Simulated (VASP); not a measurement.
A run of VASP 6.6.1 is set up as follows.

The input INCAR:

```
PREC = Accurate
ENCUT = 600
EDIFF = 1E-7
ISMEAR = 0
SIGMA = 0.1
LREAL = False
LASPH = True
NELM = 120
ALGO = Normal
ISIF = 3
LWAVE = False
LCHARG = False
GGA = PE
IBRION = 2
NSW = 90
EDIFFG = -0.04
GGA_COMPAT = False
NELMIN = 4
```

Contents of KPOINTS:

```
regular mesh
0
Gamma
  4 4 6
```

The input POSCAR:

```
Ta3N
1.0
    4.4121224547      0.0000000000      0.0000000000
    0.0000000000      4.4121224547      0.0000000000
    0.0000000000      0.0000000000      3.1979559464
Ta N
3 1
Direct
    0.0000000000      0.5000000000      0.5000000000
    0.5000000000      0.0000000000      0.5000000000
    0.5000000000      0.5000000000      0.0000000000
    0.0000000000      0.0000000000      0.0000000000
```

Potentials or basis: VASP PAW PBE potentials, release 64 (Ta_pv, N).

Command:

```console
$ cat potpaw_PBE.64/Ta_pv/POTCAR potpaw_PBE.64/N/POTCAR > POTCAR
$ mpirun -np 1 vasp_std > vasp.out
```

**Question.** What does it give for the space group after relaxing (to 0.1 Å)?

**Answer.** P4/mmm (No. 123).

**Question.** Predict the band gap on the k mesh.

**Answer.** Zero (bands 19 and 20 overlap by 1.12 eV).

**Question.** Estimate the relaxed cell.

**Answer.** a = 4.418 Å, b = 4.418 Å, c = 3.183 Å, α = 90.00°, β = 90.00°, γ = 90.00°.

**Question.** Estimate the relaxed volume.

**Answer.** 15.53 Å³/atom.

The path:
```tsv
step	energy change (eV)	largest force (eV/Å)	pressure (GPa)	volume (Å³)
1	0.0000	0.0000	-0.20	62.25
2	-0.0013	0.0000	0.30	62.08
3	-0.0013	0.0000	0.21	62.11
```

Caveat: spin-orbit coupling is left out, which moves the levels of the heavy elements.

Timing: the PBE cell relaxation behind this (4 atoms in its input) took 65 s (wall time) on one MPI rank of Intel Xeon (Emerald Rapids). The host was shared, so the time is rough.
